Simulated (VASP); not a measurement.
# Ca2TiBeO6 (a cell with a defect) in VASP: single point with PBEsol

Aim: the single point of Ca2TiBeO6 (a cell with a defect) with PBEsol.

Program: VASP 6.6.1. These are calculated values, not measurements. Logs are shortened: lines on timing, memory, paths and dates and some standing lists are left out, and cuts for length are marked.

## 1. The cell of the first run

The cell holds a defect, 10 atoms: a = 7.683 Å, b = 3.841 Å, c = 3.841 Å, α = 90.00°, β = 90.00°, γ = 90.00°.

## 2. Single point, PBEsol

The input, INCAR:

```
SYSTEM = Ca2TiBeO6
PREC = Accurate ; ENCUT = 520
EDIFF = 1E-6 ; ISMEAR = -5
SIGMA = 0.05 ; LREAL = .False.
LASPH = .True. ; NELM = 120
ALGO = Normal ; ISIF = 2
LWAVE = .False. ; LCHARG = .True.
GGA = PS ; LELF = .True.
LVHAR = .True. ; NELECT = 73.0
NBANDS = 46 ; GGA_COMPAT = .False.
```

The input, KPOINTS:

```
Automatic mesh
0
Gamma
  2 2 2
  0.5 0.5 0.5
```

The input, POSCAR:

```
Ca2TiBeO6
1.0
    7.6826140000      0.0000000000      0.0000000000
    0.0000000000      3.8413070000      0.0000000000
    0.0000000000      0.0000000000      3.8413070000
Ca Be Ti O
2 1 1 6
Direct
    0.9941670000      0.9935290000      0.0257780000
    0.4998230000      0.9871580000      0.9890110000
    0.2614840000      0.4991600000      0.5081580000
    0.7494490000      0.5302290000      0.4902380000
    0.2554400000      0.4978950000      0.0025320000
    0.7628010000      0.5248680000      0.9703850000
    0.0012790000      0.4705040000      0.4933490000
    0.5055750000      0.5279650000      0.5023040000
    0.2529170000      0.0171160000      0.5163170000
    0.7329120000      0.9999300000      0.4948860000
```

Potentials or basis: VASP PAW PBE potentials, release 64 (Ca_sv, Be, Ti_sv, O).

On the command line:

```
> cat potpaw_PBE.64/Ca_sv/POTCAR potpaw_PBE.64/Be/POTCAR potpaw_PBE.64/Ti_sv/POTCAR potpaw_PBE.64/O/POTCAR > POTCAR
> mpirun -np 1 vasp_std > vasp.out
```

OUTCAR:

```text
SYSTEM = Ca2TiBeO6
   PREC = Accurate
   ENCUT = 520
   EDIFF = 1E-6
   ISMEAR = -5
   LREAL = .False.
   LASPH = .True.
   NELM = 120
   ISIF = 2
   GGA = PS
   NELECT = 73.0

 ion  position               nearest neighbor table
   1  0.994  0.994  0.026-   6 2.54   7 2.57
   2  0.500  0.987  0.989-   8 2.57
   3  0.261  0.499  0.508-   9 1.85   8 1.88   5 1.90   5 1.94   9 1.99   7 2.00
   4  0.749  0.530  0.490-  10 1.81   6 1.85   8 1.87   7 1.95   6 2.00  10 2.04
   5  0.255  0.498  0.003-   3 1.90   3 1.94
   6  0.763  0.525  0.970-   4 1.85   4 2.00   1 2.54
   7  0.001  0.471  0.493-   4 1.95   3 2.00   1 2.57
   8  0.506  0.528  0.502-   4 1.87   3 1.88   2 2.57
   9  0.253  0.017  0.516-   3 1.85   3 1.99
  10  0.733  1.000  0.495-   4 1.81   4 2.04

  LATTYP: Found a simple tetragonal cell.
 ALAT       =     3.8413070000
 C/A-ratio  =     2.0000000000

  Lattice vectors:

 A1 = (   0.0000000000,   3.8413070000,   0.0000000000)
 A2 = (   0.0000000000,   0.0000000000,   3.8413070000)
 A3 = (   7.6826140000,   0.0000000000,   0.0000000000)

Analysis of symmetry for initial positions (statically):
=====================================================================
 Subroutine PRICEL returns:
 Original cell was already a primitive cell.

 Routine SETGRP: Setting up the symmetry group for a
 simple tetragonal supercell.

 Subroutine GETGRP returns: Found  1 space group operations
 (whereof  1 operations were pure point group operations)
 out of a pool of 16 trial point group operations.

The static configuration has the point symmetry C_1 .

Analysis of symmetry for dynamics (positions and initial velocities):
=====================================================================
 Subroutine PRICEL returns:
 Original cell was already a primitive cell.

 Routine SETGRP: Setting up the symmetry group for a
 simple tetragonal supercell.

 Subroutine GETGRP returns: Found  1 space group operations
 (whereof  1 operations were pure point group operations)
 out of a pool of 16 trial point group operations.

The dynamic configuration has the point symmetry C_1 .

 Subroutine INISYM returns: Found  1 space group operations
 (whereof  1 operations are pure point group operations),
 and found     1 'primitive' translations

----------------------------------------------------------------------------------------

                                     Primitive cell

  volume of cell :     113.3619

  direct lattice vectors                    reciprocal lattice vectors
     7.682614000  0.000000000  0.000000000     0.130164030  0.000000000  0.000000000
     0.000000000  3.841307000  0.000000000     0.000000000  0.260328060  0.000000000
     0.000000000  0.000000000  3.841307000     0.000000000  0.000000000  0.260328060

  length of vectors
     7.682614000  3.841307000  3.841307000     0.130164030  0.260328060  0.260328060

  position of ions in fractional coordinates (direct lattice)
     0.994167000  0.993529000  0.025778000
     0.499823000  0.987158000  0.989011000
     0.261484000  0.499160000  0.508158000
     0.749449000  0.530229000  0.490238000
     0.255440000  0.497895000  0.002532000
     0.762801000  0.524868000  0.970385000
     0.001279000  0.470504000  0.493349000
     0.505575000  0.527965000  0.502304000
     0.252917000  0.017116000  0.516317000
     0.732912000  0.999930000  0.494886000

  ion indices of the primitive-cell ions
   primitive index   ion index
                 1           1
                 2           2
                 3           3
                 4           4
                 5           5
                 6           6
                 7           7
                 8           8
                 9           9
                10          10

----------------------------------------------------------------------------------------

 KPOINTS: Automatic mesh

Automatic generation of k-mesh.
 Grid dimensions read from file:
 generate k-points for:    2    2    2

 Generating k-lattice:

  Cartesian coordinates                     Fractional coordinates (reciprocal lattice)
     0.065082015  0.000000000  0.000000000     0.500000000  0.000000000  0.000000000
     0.000000000  0.130164030  0.000000000     0.000000000  0.500000000  0.000000000
     0.000000000  0.000000000  0.130164030     0.000000000  0.000000000  0.500000000

  Length of vectors
     0.065082015  0.130164030  0.130164030

  Shift w.r.t. Gamma in fractional coordinates (k-lattice)
     0.500000000  0.500000000  0.500000000

 TETIRR: Found     12 inequivalent tetrahedra from       48

 Subroutine IBZKPT returns following result:
 ===========================================

 Found      4 irreducible k-points:

 Following reciprocal coordinates:
            Coordinates               Weight
  0.250000  0.250000  0.250000      2.000000
  0.250000 -0.250000  0.250000      2.000000
  0.250000 -0.250000 -0.250000      2.000000
  0.250000  0.250000 -0.250000      2.000000
   k-points           NKPTS =      4   k-points in BZ     NKDIM =      4   number of bands    NBANDS=     46
   number of dos      NEDOS =    301   number of ions     NIONS =     10
   total plane-waves  NPLWV =  54000
   dimension x,y,z NGX =    60 NGY =   30 NGZ =   30
   dimension x,y,z NGXF=   120 NGYF=   60 NGZF=   60
   ions per type =               2   1   1   6
   NGX,Y,Z   is equivalent  to a cutoff of  12.98, 12.98, 12.98 a.u.
   NGXF,Y,Z  is equivalent  to a cutoff of  25.97, 25.97, 25.97 a.u.
 SYSTEM =  Ca2TiBeO6
   PREC   = accura    normal or accurate (medium, high low for compatibility)
   ISTART =      0    job   : 0-new  1-cont  2-samecut
   ICHARG =      2    charge: 1-file 2-atom 10-const
   ISPIN  =      1    spin polarized calculation?
   LNONCOLLINEAR =      F non collinear calculations
   LSORBIT =      F    spin-orbit coupling
   LASPH  =      T    aspherical Exc in radial PAW
   ENCUT  =  520.0 eV  38.22 Ry    6.18 a.u.  14.28  7.14  7.14*2*pi/ulx,y,z
   NELM   =    120;   NELMIN=  2; NELMDL= -5     # of ELM steps
   EDIFF  = 0.1E-05   stopping-criterion for ELM
   LREAL  =      F    real-space projection
   EDIFFG = 0.1E-04   stopping-criterion for IOM
   NSW    =      0    number of steps for IOM
   IBRION =     -1    ionic relax: 0-MD 1-quasi-New 2-CG
   NFREE  =      0    steps in history (QN), initial steepest desc. (CG)
   ISIF   =      2    stress and relaxation
   ISYM   =      2    0-nonsym 1-usesym 2-fastsym
   POTIM  = 0.5000    time-step for ionic-motion
   TEBEG  =    0.0;   TEEND  =   0.0 temperature during run
   PSTRESS=    0.0 pullay stress
   NELECT =      73.0000    total number of electrons
   NUPDOWN=      -1.0000    fix difference up-down
   EMIN   =  10.00;   EMAX   =-10.00  energy-range for DOS
   EFERMI =   0.00;   METHOD = LEGACY
   ISMEAR =    -5;   SIGMA  =   0.05  broadening in eV -4-tet -1-fermi 0-gaus
   EFERMI_NEDOS =   21; number of points for ismear=-14 and -15
   IALGO  =     38    algorithm
   IMIX   =      4    mixing-type and parameters
     AMIX     =   0.40;   BMIX     =  1.00
     AMIX_MAG =   1.60;   BMIX_MAG =  1.00
  volume/ion in A,a.u.               =      11.34        76.50
  Fermi-wavevector in a.u.,A,eV,Ry     =   1.413709  2.671523 27.192248  1.998574
  Thomas-Fermi vector in A             =   2.535327
   LORBIT       =      0    0 simple, 1 ext, 2 COOP (PROOUT), +10 PAW based schemes
   GGA     = PS    functional components
   LHFCALC =     F    Hartree Fock is set to
   AEXX    =    0.0000 exact exchange contribution
   IVDW    =     0    specifies the selected vdW correction
   LEPSILON=     F    determine dielectric tensor
   LRPA    =     F    only Hartree local field effects (RPA)
 non-spin polarized calculation
 Fermi weights with tetrahedron method with Bloechl corrections
  energy-cutoff  :      520.00
  volume of cell :      113.36
 maximum number of plane-waves:      3044
 NGX is ok and might be reduce to    60

 number of electron      73.0000005 magnetization

 Free energy of the ion-electron system (eV)
  ---------------------------------------------------
  ext. energy  EPLUGINS =         0.00000000
  ---------------------------------------------------
  free energy    TOTEN  =       -57.55298761 eV

  energy without entropy =      -57.55298761  energy(sigma->0) =      -57.55298761

 E-fermi :   7.5073     XC(G=0): -11.4072

 val. band max:        7.5003947816   @ k =   0.2500   0.2500   0.2500
 cond. band min:       7.5102474790   @ k =   0.2500   0.2500  -0.2500
 fundamental gap:      0.0098526973
 Fermi energy:         7.5073388096

 k-point     1 :       0.2500    0.2500    0.2500
  band No.  band energies     occupation
      1     -51.0949      2.00000
      2     -36.0576      2.00000
      3     -36.0521      2.00000
      4     -27.8977      2.00000
      5     -27.6216      2.00000
      6     -27.6056      2.00000
[... 38 lines left out ...]
     45       9.5355      0.00000
     46       9.9116      0.00000

 k-point     2 :       0.2500   -0.2500    0.2500
  band No.  band energies     occupation
      1     -51.0949      2.00000
      2     -36.0576      2.00000
      3     -36.0521      2.00000
      4     -27.8977      2.00000
      5     -27.6214      2.00000
      6     -27.6058      2.00000
[... 38 lines left out ...]
     45       9.4567      0.00000
     46       9.9490      0.00000

 k-point     3 :       0.2500   -0.2500   -0.2500
  band No.  band energies     occupation
      1     -51.0949      2.00000
      2     -36.0576      2.00000
      3     -36.0521      2.00000
      4     -27.8977      2.00000
      5     -27.6216      2.00000
      6     -27.6056      2.00000
[... 38 lines left out ...]
     45       9.4804      0.00000
     46       9.9066      0.00000

 k-point     4 :       0.2500    0.2500   -0.2500
  band No.  band energies     occupation
      1     -51.0949      2.00000
      2     -36.0576      2.00000
      3     -36.0521      2.00000
      4     -27.8977      2.00000
      5     -27.6214      2.00000
      6     -27.6058      2.00000
[... 38 lines left out ...]
     45       9.5417      0.00000
     46       9.8887      0.00000

------------------------ aborting loop because EDIFF is reached ----------------------------------------

  FORCE on cell =-STRESS in cart. coord.  units (eV):
  Direction    XX          YY          ZZ          XY          YZ          ZX
  --------------------------------------------------------------------------------------
  -------------------------------------------------------------------------------------
  Total       16.6280611     22.9330472     21.7368899     -0.7730627     -1.5487834      0.1292613
  in kB      235.0093524    324.1196026    307.2139549    -10.9259258    -21.8894179      1.8268886
  external PRESSURE =     288.7809699 kB  Pullay stress =       0.0000000 kB

 VOLUME and BASIS-vectors are now :
 -----------------------------------------------------------------------------
  energy-cutoff  :      520.00
  volume of cell :      113.36
      direct lattice vectors                 reciprocal lattice vectors
     7.682614000  0.000000000  0.000000000     0.130164030  0.000000000  0.000000000
     0.000000000  3.841307000  0.000000000     0.000000000  0.260328060  0.000000000
     0.000000000  0.000000000  3.841307000     0.000000000  0.000000000  0.260328060

 POSITION                                       TOTAL-FORCE (eV/Angst)
 -----------------------------------------------------------------------------------
      7.63780      3.81645      0.09902         1.461841      0.236748      0.045413
      3.83995      3.79198      3.79909        -1.658788     -0.025906     -0.134549
      2.00888      1.91743      1.95199        -0.171269     -0.420133      0.097875
      5.75773      2.03677      1.88315         0.878649     -2.505922     -1.060268
      1.96245      1.91257      0.00973         0.339510      0.419819      0.042075
      5.86031      2.01618      3.72755        -0.089925      0.217991      2.001693
      0.00983      1.80735      1.89510         0.046893      0.449151     -0.330831
      3.88414      2.02808      1.92950        -1.560630     -0.384684     -0.222989
      1.94306      0.06575      1.98333         0.382479     -0.396967     -0.205435
      5.63068      3.84104      1.90101         0.371241      2.409903     -0.232984
 -----------------------------------------------------------------------------------
    total drift:                                0.000192      0.000580     -0.000958

  FREE ENERGIE OF THE ION-ELECTRON SYSTEM (eV)
  ---------------------------------------------------
  free  energy   TOTEN  =       -57.5529876148 eV

  energy  without entropy=      -57.5529876148  energy(sigma->0) =      -57.55298761
```

Wall time 41 s (1 thread of Intel Xeon 8481C, shared host); peak memory 0.23 GiB.

Results:

```
Free energy   : -57.5530 eV
Largest force : 2.859 eV/Å
```

Forces in eV/Å, atoms in the order of the input:
```
Ca   1.462  0.237  0.045
Ca  -1.659 -0.026 -0.135
Be  -0.171 -0.420  0.098
Ti   0.879 -2.506 -1.060
O    0.340  0.420  0.042
O   -0.090  0.218  2.002
O    0.047  0.449 -0.331
O   -1.561 -0.385 -0.223
O    0.382 -0.397 -0.205
O    0.371  2.410 -0.233
```

Caveat: the k points lie up to 0.82 Å⁻¹ apart, too coarse for converged energies and pressures of a metal; the cell carries a net charge on a neutralising background, which shifts energy and pressure; the cell is charged against a uniform background, so pressure and absolute levels hang on convention; the PAW data sets were made with another functional, which shifts forces and pressure a little; an odd number of electrons without spin polarisation forces a metal; a magnetic or distorted state may lie lower; semilocal functionals often make such compounds metallic where correlation or magnetic order opens a gap, which also shifts bond lengths; tetrahedron occupations give inexact forces and stress in metals.
